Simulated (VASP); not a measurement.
Wanted: the native input for a VASP 6.6.1 run.

| Property | Result |
| --- | --- |
| Task | single point |
| Functional | LDA |
| Potentials or basis | VASP PAW LDA potentials, release 64 (Ir) |
| Cutoff | 520 eV |
| k mesh | 16 × 16 × 12 |
| Occupations | gaussian, width 0.15 eV |
| Spin | no spin polarisation |
| Dipole correction | no |
| Further INCAR settings | ALGO = Fast; EDIFF = 1e-06; NBANDS = 16 |

The structure of Ir lies in POSCAR:

```
Ir
1.0
    0.0000000000     -1.9054060557     -1.9054060557
    0.0000000000      1.9054060557     -1.9054060557
    3.8108121114      0.0000000000      0.0000000000
Ir
2
Direct
    0.5100765923      0.4899234077      0.4943843991
   -0.0100765923      0.0100765923      0.0056156009
```

This cell differs from its parent crystal: atoms displaced along several vibrational modes.

One way to write it, as run:

INCAR

```
PREC = Accurate
ENCUT = 520
EDIFF = 1E-6
ISMEAR = 0
SIGMA = 0.15
LREAL = F
LASPH = T
NELM = 100
ALGO = Fast
ISIF = 2
LWAVE = F
LCHARG = T
LELF = T
LVHAR = T
NBANDS = 16
```

KPOINTS

```
Automatic mesh
0
Gamma
  16 16 12
```

Potentials or basis: VASP PAW LDA potentials, release 64 (Ir).

Run with:

```console
$ cat potpaw_LDA.64/Ir/POTCAR > POTCAR
$ mpirun -np 1 vasp_std > vasp.out
```

Results of the run:

```json
{
 "Pressure": "4.0 GPa",
 "Largest force": "0.886 eV/Å",
 "Band gap on the k mesh": "zero (bands 9 and 10 overlap by 3.32 eV)"
}
```

Caveat: the cell differs from its parent crystal (atoms displaced along several vibrational modes); the cell stands under pressure; spin-orbit coupling is left out, which moves the levels of the heavy elements.

Wall time 3.3 min on 1 thread of Intel(R) Xeon(R) Platinum 8488C (Sapphire Rapids) (shared host), peak memory 0.39 GiB.
